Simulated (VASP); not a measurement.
# CsH in VASP: single point with r2SCAN

Aim: the single point of CsH with r2SCAN.

All numbers are computed with VASP 6.6.1; they aren't measurements. Logs are shortened: lines on timing, memory, paths and dates and some standing lists are left out, and cuts for length are marked.

### 1 The cell of the first run

The cell holds a slab with vacuum, 2 atoms: a = 5.088 Å, b = 5.088 Å, c = 24.600 Å, α = 90.00°, β = 90.00°, γ = 120.00°.

### 2 Single point, r2SCAN

Contents of POSCAR:

```
CsH
1.0
    5.0879003124      0.0000000000      0.0000000000
   -2.5439501562      4.4062509225      0.0000000000
    0.0000000000      0.0000000000     24.6000000000
Cs H
1 1
Direct
    0.3333333333      0.6666666667      0.3333333333
    0.6666666667      0.3333333333      0.3333333333
```

Contents of INCAR.step1:

```
SYSTEM = CsH
PREC = Accurate ; ENCUT = 440
ISMEAR = 0 ; SIGMA = 0.01
LREAL = .False. ; LASPH = .True.
NELM = 120 ; LDIPOL = .True.
IDIPOL = 3 ; DIPOL = 0.5 0.5 0.333
NBANDS = 12 ; GGA = PE
ALGO = Normal ; EDIFF = 1E-5
LWAVE = .True. ; LCHARG = .False.
GGA_COMPAT = .False. ; NELMDL = -8
```

Contents of INCAR.step2:

```
SYSTEM = CsH
PREC = Accurate ; ENCUT = 440
EDIFF = 1E-6 ; ISMEAR = 0
SIGMA = 0.01 ; LREAL = .False.
LASPH = .True. ; NELM = 120
ALGO = Normal ; ISIF = 2
LWAVE = .False. ; LCHARG = .False.
LDIPOL = .True. ; IDIPOL = 3
DIPOL = 0.5 0.5 0.333 ; METAGGA = R2SCAN
LMIXTAU = .True. ; NBANDS = 12
ISTART = 1 ; GGA_COMPAT = .False.
```

Contents of KPOINTS:

```
Automatic mesh
0
Gamma
  6 6 1
  0 0 0
```

Potentials or basis: VASP PAW PBE potentials, release 64 (Cs_sv, H).

Started as:

```sh
cat potpaw_PBE.64/Cs_sv/POTCAR potpaw_PBE.64/H/POTCAR > POTCAR
cp INCAR.step1 INCAR
mpirun -np 1 vasp_std > vasp.out
cp INCAR.step2 INCAR
mpirun -np 1 vasp_std > vasp.out
```

OUTCAR:

```text
SYSTEM = CsH
   PREC = Accurate
   ENCUT = 440
   EDIFF = 1E-6
   ISMEAR = 0
   LREAL = .False.
   LASPH = .True.
   NELM = 120
   ISIF = 2
   METAGGA = R2SCAN
   ISTART = 1

 ion  position               nearest neighbor table
   1  0.333  0.667  0.333-
   2  0.667  0.333  0.333-

  LATTYP: Found a hexagonal cell.
 ALAT       =     5.0879003124
 C/A-ratio  =     4.8350003910

  Lattice vectors:

 A1 = (   5.0879003124,   0.0000000000,   0.0000000000)
 A2 = (  -2.5439501562,   4.4062509225,   0.0000000000)
 A3 = (   0.0000000000,   0.0000000000,  24.6000000000)

Analysis of symmetry for initial positions (statically):
=====================================================================
 Subroutine PRICEL returns:
 Original cell was already a primitive cell.

 Routine SETGRP: Setting up the symmetry group for a
 hexagonal supercell.

 Subroutine GETGRP returns: Found 12 space group operations
 (whereof  6 operations were pure point group operations)
 out of a pool of 24 trial point group operations.

The static configuration has the point symmetry C_3v.
 The point group associated with its full space group is D_3h.

Analysis of symmetry for dynamics (positions and initial velocities):
=====================================================================
 Subroutine PRICEL returns:
 Original cell was already a primitive cell.

 Routine SETGRP: Setting up the symmetry group for a
 hexagonal supercell.

 Subroutine GETGRP returns: Found 12 space group operations
 (whereof  6 operations were pure point group operations)
 out of a pool of 24 trial point group operations.

The dynamic configuration has the point symmetry C_3v.
 The point group associated with its full space group is D_3h.

 Subroutine INISYM returns: Found 12 space group operations
 (whereof  6 operations are pure point group operations),
 and found     1 'primitive' translations

----------------------------------------------------------------------------------------

                                     Primitive cell

  volume of cell :     551.4967

  direct lattice vectors                    reciprocal lattice vectors
     5.087900312  0.000000000  0.000000000     0.196544731  0.113475154  0.000000000
    -2.543950156  4.406250922  0.000000000     0.000000000  0.226950307  0.000000000
     0.000000000  0.000000000 24.600000000     0.000000000  0.000000000  0.040650407

  length of vectors
     5.087900312  5.087900312 24.600000000     0.226950307  0.226950307  0.040650407

  position of ions in fractional coordinates (direct lattice)
     0.333333333  0.666666667  0.333333333
     0.666666667  0.333333333  0.333333333

  ion indices of the primitive-cell ions
   primitive index   ion index
                 1           1
                 2           2

----------------------------------------------------------------------------------------

 KPOINTS: Automatic mesh

Automatic generation of k-mesh.
 Grid dimensions read from file:
 generate k-points for:    6    6    1

 Generating k-lattice:

  Cartesian coordinates                     Fractional coordinates (reciprocal lattice)
     0.032757455  0.018912526  0.000000000     0.166666667  0.000000000  0.000000000
     0.000000000  0.037825051  0.000000000     0.000000000  0.166666667  0.000000000
     0.000000000  0.000000000  0.040650407     0.000000000  0.000000000  1.000000000

  Length of vectors
     0.037825051  0.037825051  0.040650407

  Shift w.r.t. Gamma in fractional coordinates (k-lattice)
     0.000000000  0.000000000  0.000000000

 Subroutine IBZKPT returns following result:
 ===========================================

 Found      7 irreducible k-points:

 Following reciprocal coordinates:
            Coordinates               Weight
  0.000000  0.000000  0.000000      1.000000
  0.166667  0.000000  0.000000      6.000000
  0.333333  0.000000  0.000000      6.000000
  0.500000  0.000000  0.000000      3.000000
  0.166667  0.166667  0.000000      6.000000
  0.333333  0.166667  0.000000     12.000000
  0.333333  0.333333  0.000000      2.000000
   k-points           NKPTS =      7   k-points in BZ     NKDIM =      7   number of bands    NBANDS=     12
   number of dos      NEDOS =    301   number of ions     NIONS =      2
   total plane-waves  NPLWV = 217728
   dimension x,y,z NGX =    36 NGY =   36 NGZ =  168
   dimension x,y,z NGXF=    72 NGYF=   72 NGZF=  336
   ions per type =               1   1
   NGX,Y,Z   is equivalent  to a cutoff of  11.76, 11.76, 11.35 a.u.
   NGXF,Y,Z  is equivalent  to a cutoff of  23.53, 23.53, 22.71 a.u.
 SYSTEM =  CsH
   PREC   = accura    normal or accurate (medium, high low for compatibility)
   ISTART =      1    job   : 0-new  1-cont  2-samecut
   ICHARG =      0    charge: 1-file 2-atom 10-const
   ISPIN  =      1    spin polarized calculation?
   LNONCOLLINEAR =      F non collinear calculations
   LSORBIT =      F    spin-orbit coupling
   LASPH  =      T    aspherical Exc in radial PAW
   ENCUT  =  440.0 eV  32.34 Ry    5.69 a.u.   8.70  8.70 42.07*2*pi/ulx,y,z
   NELM   =    120;   NELMIN=  2; NELMDL=  0     # of ELM steps
   EDIFF  = 0.1E-05   stopping-criterion for ELM
   LREAL  =      F    real-space projection
   EDIFFG = 0.1E-04   stopping-criterion for IOM
   NSW    =      0    number of steps for IOM
   IBRION =     -1    ionic relax: 0-MD 1-quasi-New 2-CG
   NFREE  =      0    steps in history (QN), initial steepest desc. (CG)
   ISIF   =      2    stress and relaxation
   ISYM   =      2    0-nonsym 1-usesym 2-fastsym
   POTIM  = 0.5000    time-step for ionic-motion
   TEBEG  =    0.0;   TEEND  =   0.0 temperature during run
   PSTRESS=    0.0 pullay stress
   NELECT =      10.0000    total number of electrons
   NUPDOWN=      -1.0000    fix difference up-down
   EMIN   =  10.00;   EMAX   =-10.00  energy-range for DOS
   EFERMI =   0.00;   METHOD = LEGACY
   ISMEAR =     0;   SIGMA  =   0.01  broadening in eV -4-tet -1-fermi 0-gaus
   EFERMI_NEDOS =   21; number of points for ismear=-14 and -15
   IALGO  =     38    algorithm
   IMIX   =      4    mixing-type and parameters
     AMIX     =   0.40;   BMIX     =  1.00
     AMIX_MAG =   1.60;   BMIX_MAG =  1.00
  volume/ion in A,a.u.               =     275.75      1860.84
  Fermi-wavevector in a.u.,A,eV,Ry     =   0.430091  0.812754  2.516784  0.184978
  Thomas-Fermi vector in A             =   1.398409
   LORBIT       =      0    0 simple, 1 ext, 2 COOP (PROOUT), +10 PAW based schemes
   METAGGA = R2SCAN    functional components
   LHFCALC =     F    Hartree Fock is set to
   AEXX    =    0.0000 exact exchange contribution
   IVDW    =     0    specifies the selected vdW correction
   LEPSILON=     F    determine dielectric tensor
   LRPA    =     F    only Hartree local field effects (RPA)
 non-spin polarized calculation
 Gauss-broadening in eV      SIGMA  =   0.01
  energy-cutoff  :      440.00
  volume of cell :      551.50
 maximum number of plane-waves:     11571
 NGX is ok and might be reduce to    36

 dipolmoment           0.000000      0.000000     -0.000000 electrons x Angstroem

 number of electron       9.9999999 magnetization

 dipolmoment           0.000000      0.000000      0.000014 electrons x Angstroem

 Free energy of the ion-electron system (eV)
  ---------------------------------------------------
  ext. energy  EPLUGINS =         0.00000000
  ---------------------------------------------------
  free energy    TOTEN  =       -28.58900485 eV

  energy without entropy =      -28.58900485  energy(sigma->0) =      -28.58900485

 E-fermi :  -2.9171     XC(G=0):  -1.1930

 val. band max:       -3.0249666217   @ k =   0.3333   0.3333   0.0000
 cond. band min:       0.0834616711   @ k =   0.0000   0.0000   0.0000
 fundamental gap:      3.1084282928
 Fermi energy:        -2.9170650053

 k-point     1 :       0.0000    0.0000    0.0000
  band No.  band energies     occupation
      1     -25.1573      2.00000
      2     -11.8228      2.00000
      3     -11.4200      2.00000
      4     -11.4200      2.00000
      5      -3.8298      2.00000
      6       0.0835      0.00000
      7       0.1733      0.00000
      8       0.5295      0.00000
      9       0.9545      0.00000
     10       1.4281      0.00000
     11       2.1894      0.00000
     12       2.4725      0.00000

 k-point     2 :       0.1667    0.0000    0.0000
  band No.  band energies     occupation
      1     -25.1540      2.00000
      2     -11.8155      2.00000
      3     -11.4886      2.00000
      4     -11.4328      2.00000
      5      -3.6379      2.00000
      6       0.2192      0.00000
      7       0.3277      0.00000
      8       0.7190      0.00000
      9       1.1244      0.00000
     10       1.4537      0.00000
     11       1.9295      0.00000
     12       2.2688      0.00000

 k-point     3 :       0.3333    0.0000    0.0000
  band No.  band energies     occupation
      1     -25.1476      2.00000
      2     -11.8009      2.00000
      3     -11.6193      2.00000
      4     -11.4582      2.00000
      5      -3.2874      2.00000
      6       0.5500      0.00000
      7       0.6963      0.00000
      8       1.2870      0.00000
      9       1.6146      0.00000
     10       1.6305      0.00000
     11       2.3244      0.00000
     12       2.4356      0.00000

 k-point     4 :       0.5000    0.0000    0.0000
  band No.  band energies     occupation
      1     -25.1443      2.00000
      2     -11.7935      2.00000
      3     -11.6817      2.00000
      4     -11.4708      2.00000
      5      -3.1393      2.00000
      6       0.9118      0.00000
      7       0.9193      0.00000
      8       1.7851      0.00000
      9       2.1583      0.00000
     10       2.3293      0.00000
     11       2.4176      0.00000
     12       2.6144      0.00000

 k-point     5 :       0.1667    0.1667    0.0000
  band No.  band energies     occupation
      1     -25.1492      2.00000
      2     -11.8045      2.00000
      3     -11.5754      2.00000
      4     -11.4645      2.00000
      5      -3.3638      2.00000
      6       0.4436      0.00000
      7       0.5991      0.00000
      8       1.0975      0.00000
      9       1.4621      0.00000
     10       1.5280      0.00000
     11       2.1736      0.00000
     12       2.4425      0.00000

 k-point     6 :       0.3333    0.1667    0.0000
  band No.  band energies     occupation
      1     -25.1443      2.00000
      2     -11.7936      2.00000
      3     -11.6508      2.00000
      4     -11.5043      2.00000
      5      -3.1171      2.00000
      6       0.8965      0.00000
      7       0.9789      0.00000
      8       1.7809      0.00000
      9       2.0305      0.00000
     10       2.0769      0.00000
     11       2.3762      0.00000
     12       2.6974      0.00000

 k-point     7 :       0.3333    0.3333    0.0000
  band No.  band energies     occupation
      1     -25.1427      2.00000
      2     -11.7899      2.00000
      3     -11.6306      2.00000
      4     -11.5645      2.00000
      5      -3.0250      2.00000
      6       1.3348      0.00000
      7       1.4052      0.00000
      8       1.6349      0.00000
      9       1.8359      0.00000
     10       2.8640      0.00000
     11       2.8990      0.00000
     12       2.9741      0.00000

------------------------ aborting loop because EDIFF is reached ----------------------------------------

 vacuum level on the upper side and lower side of the slab       (xc-potential included)         0.006         0.006

  FORCE on cell =-STRESS in cart. coord.  units (eV):
  Direction    XX          YY          ZZ          XY          YZ          ZX
  --------------------------------------------------------------------------------------
  -------------------------------------------------------------------------------------
  Total       -0.0192951     -0.0192951     -0.0450664      0.0000000     -0.0000000     -0.0000000
  in kB       -0.0560551     -0.0560551     -0.1309245      0.0000000     -0.0000000     -0.0000000
  external PRESSURE =      -0.0810115 kB  Pullay stress =       0.0000000 kB

 VOLUME and BASIS-vectors are now :
 -----------------------------------------------------------------------------
  energy-cutoff  :      440.00
  volume of cell :      551.50
      direct lattice vectors                 reciprocal lattice vectors
     5.087900312  0.000000000  0.000000000     0.196544731  0.113475154  0.000000000
    -2.543950156  4.406250922  0.000000000     0.000000000  0.226950307  0.000000000
     0.000000000  0.000000000 24.600000000     0.000000000  0.000000000  0.040650407

 POSITION                                       TOTAL-FORCE (eV/Angst)
 -----------------------------------------------------------------------------------
     -0.00000      2.93750      8.20000         0.000000      0.000000     -0.000000
      2.54395      1.46875      8.20000        -0.000000     -0.000000      0.000000
 -----------------------------------------------------------------------------------
    total drift:                               -0.000007      0.000004      0.000046

  FREE ENERGIE OF THE ION-ELECTRON SYSTEM (eV)
  ---------------------------------------------------
  free  energy   TOTEN  =       -28.5890048539 eV

  energy  without entropy=      -28.5890048539  energy(sigma->0) =      -28.58900485

 vacuum level on the upper side and lower side of the slab         0.371         0.371
```

Run time: 6.7 min. Hardware: 1 thread of Intel Xeon 8481C, shared host; peak memory 0.53 GiB.

What came out:

| Quantity | Value |
| --- | --- |
| Free energy | -28.5890 eV |
| Band gap on the k mesh | 3.11 eV (least direct gap 3.81 eV) |

Caveat: the PAW data sets were made with another functional, which shifts forces and pressure a little; spin-orbit coupling is left out, which moves the levels of the heavy elements.
